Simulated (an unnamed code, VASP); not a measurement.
**One calculation of Re3Te, two programs**

```xyz
4
Lattice="4.0346 0.0000 0.0000 0.0000 4.0346 0.0000 0.0000 0.0000 4.0346" Properties=species:S:1:pos:R:3 pbc="T T T"
Re    2.0173    2.0173    0.0000
Re    2.0173    0.0000    2.0173
Re    0.0000    2.0173    2.0173
Te    0.0000    0.0000    0.0000
```

Alike in both runs: task relaxation of cell and atoms; functional PBE; k mesh 12 × 12 × 12; occupations gaussian, width 0.1 eV; no spin polarisation.

```csv
,VASP,unnamed code
version,VASP 6.6.1,unnamed code
potentials or method,"VASP PAW PBE potentials, release 64 (Re, Te)","scalar-relativistic, plane waves, PAW"
plane-wave cutoff (eV),600,420
valence electrons in the cell,27,61
```

|  | VASP | unnamed code | unnamed code less VASP |
| --- | --- | --- | --- |
| gap on the k mesh at the Fermi level, each at its own relaxed structure (eV) | none | none | - |
| relaxed volume (Å³/atom) | 16.38 | 16.38 | -0.004 |
| relaxed length of the cell vector where the two differ most in proportion (Å) | 4.032 | 4.031 | -0.0004 |

A gap of «none» marks a metal or a gap that the smearing closes. VASP's potentials hold 27 valence electrons a cell and the unnamed code's 61, so a difference there can come from the potentials and not from the codes.

Spin-orbit coupling is off throughout.

Run times:

|  | VASP | unnamed code |
| --- | --- | --- |
| wall time | not given | 29 s |
| run on | 1 core | 1 thread |
| processor | Intel Xeon 6975P-C (Granite Rapids) | Intel Xeon 6975P-C (Granite Rapids) |
| launch command | `mpirun -np 1 vasp_std > vasp.out` | `dft run input.yaml --threads 1 --pin off --max-ram 2048MiB --backend cpu --events-out ev --progress --plain --runs-dir out` |

Each time is that of a single run on a host shared with other jobs, which can slow it. The unnamed code's time covers its whole relaxation, of 4 steps. The unnamed code was a development build. These times show the scale of the cost.
